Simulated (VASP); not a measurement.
The system is HfZr4C3.

```
Zr Hf C
1.0
     5.07952    0.00000    0.00000
     0.00000    5.07952    0.00000
     0.00000    0.00000    5.07952
Zr Hf C
4 1 3
Direct
  0.25540 0.25540 0.25540
  0.25540 0.74460 0.74460
  0.74460 0.74460 0.25540
  0.74460 0.25540 0.74460
  0.50000 0.50000 0.50000
  0.00000 0.50000 0.50000
  0.50000 0.00000 0.50000
  0.50000 0.50000 0.00000
```

The cell was generated, and may not be a known phase.

```yaml
Program: VASP 6.6.1
Task: relaxation of cell and atoms
Functional: PBE
Potentials_or_basis: VASP PAW PBE potentials, release 64 (Zr_sv, Hf_pv, C)
Cutoff: 600 eV
k_mesh: 3 × 3 × 3
Occupations: gaussian, width 0.2 eV
Spin: no spin polarisation
```

At the start: pressure 37.8 GPa; volume 16.38 Å³/atom.

Task: How do energy, volume and symmetry change on relaxing?

Result: Over 10 steps the energy falls by 1277.1 meV/atom and the volume is 16.43 Å³/atom (+0.3 %); space group P-43m (No. 215, to 0.1 Å) before and after.

Step by step:
```csv
step,energy change (eV),largest force (eV/Å),pressure (GPa),volume (Å³)
1,0.0000,9.6405,37.81,131.06
2,-0.3069,1.5177,-24.01,218.92
3,-7.3579,1.9649,-12.50,166.72
4,-7.4375,2.5162,-10.14,163.15
5,-7.4406,2.7625,-9.06,161.66
6,-9.5569,1.4201,-6.76,145.44
7,-10.1912,0.4992,-1.94,132.58
8,-10.1941,0.3026,-2.44,133.62
9,-10.1882,0.4791,2.59,129.13
10,-10.2165,0.0520,-0.16,131.47
```

Final structure:
```cif
data_structure
_symmetry_space_group_name_H-M 'P 1'
_symmetry_Int_Tables_number 1
_cell_length_a 5.0848
_cell_length_b 5.0848
_cell_length_c 5.0848
_cell_angle_alpha 90.000
_cell_angle_beta 90.000
_cell_angle_gamma 90.000
_cell_volume 131.47
loop_
_atom_site_label
_atom_site_type_symbol
_atom_site_fract_x
_atom_site_fract_y
_atom_site_fract_z
_atom_site_occupancy
Zr1 Zr 0.20220 0.20220 0.20220 1
Zr2 Zr 0.20220 0.79780 0.79780 1
Zr3 Zr 0.79780 0.79780 0.20220 1
Zr4 Zr 0.79780 0.20220 0.79780 1
Hf1 Hf 0.50000 0.50000 0.50000 1
C1 C 0.00000 0.50000 0.50000 1
C2 C 0.50000 0.00000 0.50000 1
C3 C 0.50000 0.50000 0.00000 1
```

Caveat: the k points lie up to 0.41 Å⁻¹ apart in the final cell; the relaxation stopped at a loose force limit of 0.08 eV/Å, so its end isn't a converged minimum.

Run time: the PBE cell relaxation behind this (8 atoms in its input) needed 4.1 min of wall time on one MPI rank of Intel Xeon 8481C. Command: `mpirun -np 1 vasp_std > vasp.out`. The host was shared with other jobs.
